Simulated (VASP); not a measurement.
The system is Bi2Te3.

```xyz
5
Lattice="2.1930 1.2661 10.1657 -2.1930 1.2661 10.1657 0.0000 -2.5323 10.1657" Properties=species:S:1:pos:R:3 pbc="T T T"
Bi    0.0000    0.0000   18.2982
Bi    0.0000    0.0000   12.1988
Te    0.0000    0.0000   24.1079
Te    0.0000    0.0000    6.3891
Te    0.0000    0.0000    0.0000
```

Base run:

| Quantity | Value |
| --- | --- |
| Program | VASP 6.6.1 |
| Functional | r2SCANh |
| Potentials or basis | VASP PAW PBE potentials, release 64 (Bi_d, Te) |
| Cutoff | 520 eV |
| k mesh | 4 × 4 × 4 |
| Occupations | fermi-dirac, width 0.05 eV |
| Spin | no spin polarisation |

Its results: band gap on the k mesh 0.80 eV; pressure 0.7 GPa; largest force 0.428 eV/Å.

**Question.** The run is repeated on the same cell with these changes: functional from r2SCANh to RPBE; k mesh from 4 × 4 × 4 to 7 × 7 × 7. What comes out?

**Answer.** Band gap on the k mesh 0.33 eV; pressure 3.3 GPa; largest force 0.025 eV/Å.

Several settings changed at once.

Caveats: the PAW data sets were made with another functional, which shifts forces and pressure a little; spin-orbit coupling is left out, which moves the levels of the heavy elements; the cell stands under pressure (at least some runs).

A k mesh can miss the band edges.

Wall-clock times with 5 atoms in the input: RPBE single point, 16 min on one MPI rank of Intel Xeon 6975P-C (Granite Rapids); r2SCANh single point, 2.7 h on 4 MPI ranks of Intel Xeon Platinum 8259CL (Skylake/Cascade Lake). Launch command of the longer: `mpirun -np 4 vasp_std > vasp.out`. The times give a sense of scale, and aren't a controlled comparison. The hosts were shared, so the times are rough.
